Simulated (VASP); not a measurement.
Input of a VASP 6.6.1 run:

Contents of INCAR:

```
SYSTEM = TeO5
PREC     = Accurate       ! precision mode
ENCUT    = 600            ! plane-wave cutoff, eV
EDIFF    = 1E-6           ! SCF threshold, eV
ISMEAR   = 0              ! smearing method
SIGMA    = 0.1            ! smearing width, eV
LREAL    = .FALSE.        ! projectors in reciprocal space
LASPH    = .TRUE.         ! aspherical terms in the spheres
NELM     = 120            ! most SCF steps
ALGO     = Normal         ! electronic algorithm
ISIF     = 2              ! what is computed and relaxed
LWAVE    = .FALSE.        ! write WAVECAR
LCHARG   = .TRUE.         ! write CHGCAR
GGA      = PE             ! functional
LELF     = .TRUE.         ! ELF
LVHAR    = .TRUE.       
NBANDS   = 27             ! bands
GGA_COMPAT= .FALSE.
```

Contents of KPOINTS:

```
regular mesh
0
G
  4 4 4
  0 0 0
```

Contents of POSCAR:

```
TeO5
1.0
    4.1515160839      0.0000000000      0.0000000000
    0.0000000000      4.1515160839      0.0000000000
    0.0000000000      0.0000000000      4.0000277281
Te O
1 5
Direct
    0.0000000000      0.0000000000      0.0000000000
    0.5000000000      0.5000000000      0.6479376044
    0.5000000000      0.5000000000      0.3520623956
    0.5000000000      0.0000000000      0.0000000000
    0.0000000000      0.5000000000      0.0000000000
    0.0000000000      0.0000000000      0.5000000000
```

Potentials or basis: VASP PAW PBE potentials, release 64 (Te, O).

The run is started by

```console
$ cat potpaw_PBE.64/Te/POTCAR potpaw_PBE.64/O/POTCAR > POTCAR
$ mpirun -np 1 vasp_std > vasp.out
```

Problem. What does it give for the band gap on the k mesh?

Solution. Zero (bands 18 and 19 overlap by 1.20 eV).

Problem. Estimate the largest force.

Solution. 1.634 eV/Å.

Problem. What does it give for the pressure?

Solution. 0.7 GPa.

Stress tensor (GPa, compression positive):
```
-0.71  0.00  0.00
 0.00 -0.71  0.00
 0.00  0.00  3.50
```

Caveat: the k points lie up to 0.39 Å⁻¹ apart, too coarse for converged energies and pressures of a metal; the standard files for N, O and F lose accuracy on very short bonds; spin-orbit coupling is left out, which moves the levels of the heavy elements; forces of over 1 eV/Å act on the atoms, so gaps and moduli don't describe the material at rest.

Run time: the PBE single point behind this (6 atoms in its input) needed 44 s on one MPI rank of Intel Xeon (Emerald Rapids). The host was shared with other jobs.
